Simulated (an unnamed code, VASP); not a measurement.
# Au2S3: VASP beside the unnamed code

```
S Au
1.0
     3.77422    0.00000    0.00000
    -1.88711    3.26857    0.00000
     0.00000    0.00000    8.41547
S Au
3 2
Cartesian
  1.8871 1.0895 2.6558
  0.0000 2.1790 5.7597
  0.0000 0.0000 0.0000
  1.8871 1.0895 6.8623
  0.0000 2.1790 1.5532
```

Alike in both runs: task single point; functional PBE; k mesh 6 × 6 × 2; occupations gaussian, width 0.1 eV; no spin polarisation.

```csv
,VASP,unnamed code
version,VASP 6.6.1,unnamed code
potentials or method,"VASP PAW PBE potentials, release 64 (S, Au)","scalar-relativistic, plane waves, PAW"
plane-wave cutoff (eV),500,420
valence electrons in the cell,40,56
```

VASP gave:

| Item | Value |
| --- | --- |
| gap on the k mesh at the Fermi level (eV) | none |
| pressure (GPa) | 0.2 |
| traceless stress, the component that is largest in VASP (GPa) | 0.29 |
| rms of the force components (eV/Å) | 0.130 |

Problem. Which values does the unnamed code return?

Solution. gap on the k mesh at the Fermi level (eV): none; pressure (GPa): 0.5; traceless stress, the component that is largest in VASP (GPa): 0.20; rms of the force components (eV/Å): 0.138.

Atom by atom the forces differ by 0.009 eV/Å (rms over components). A gap of «none» marks a metal or a gap that the smearing closes. VASP's potentials hold 40 valence electrons a cell and the unnamed code's 56, so a difference there can come from the potentials and not from the codes.

The k mesh is coarse, so the values compare programs but aren't converged. Neither program's run includes spin-orbit coupling.

How long it took:

|  | VASP | unnamed code |
| --- | --- | --- |
| wall time | not given | 3 s |
| run on | 1 core | 1 thread |
| processor | Intel Xeon Platinum 8259CL (Skylake/Cascade Lake) | Arm Neoverse V1 |
| launch command | `mpirun -np 1 vasp_std > vasp.out` | `dft run input.yaml --threads 1 --pin off --max-ram 2560MiB --backend cpu --events-out ev --progress --plain --runs-dir out` |

Each time is that of a single run on a shared host, so it is rough. A time includes anything else that the run computed. The unnamed code was a development build. These times show the scale of the cost.
